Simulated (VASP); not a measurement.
**ZrSe2: single point with PBE+D3(BJ)**

The system is ZrSe2, a slab with vacuum.

```xyz
3
Lattice="3.7375 0.0000 0.0000 -1.8688 3.2368 0.0000 0.0000 0.0000 32.0000" Properties=species:S:1:pos:R:3 pbc="T T T"
Zr    0.0000    0.0000   16.0000
Se    0.0000    2.1579   17.6734
Se    0.0000    2.1579   14.3266
```

This cell differs from its parent crystal: biaxial strain +0.020, then relaxed in part.

- Program: VASP 6.6.1
- Task: single point
- Functional: PBE
- Dispersion: D3(BJ)
- Potentials or basis: VASP PAW PBE potentials, release 64 (Zr_sv, Se)
- Cutoff: 400 eV
- k mesh: 9 × 9 × 1
- Occupations: gaussian, width 0.02 eV
- Spin: no spin polarisation
- Dipole correction: yes
- Further INCAR settings: ALGO = Normal; EDIFF = 1e-06; NBANDS = 19; NELMDL = -8

The largest force is 0.019 eV/Å. The band gap on the k mesh is 0.81 eV, indirect (least direct gap 1.09 eV). The dispersion energy per atom is -0.269 eV.

Forces on the atoms (eV/Å):
```
Zr   0.000  0.000  0.000
Se   0.000  0.000  0.019
Se   0.000  0.000 -0.019
```

Levels at points of the mesh, in eV from the valence-band top:
```tsv
k point	band 10	band 11	band 12	band 13	band 14	band 15
(0.00, 0.00, 0.00)	-0.40	-0.40	-0.32	2.03	3.46	3.46
```

It took 38 s on 1 thread of Intel(R) Xeon(R) 6975P-C (Granite Rapids) (shared host), peak memory 0.37 GiB.

Caveat: the cell differs from its parent crystal (biaxial strain +0.020, then relaxed in part).
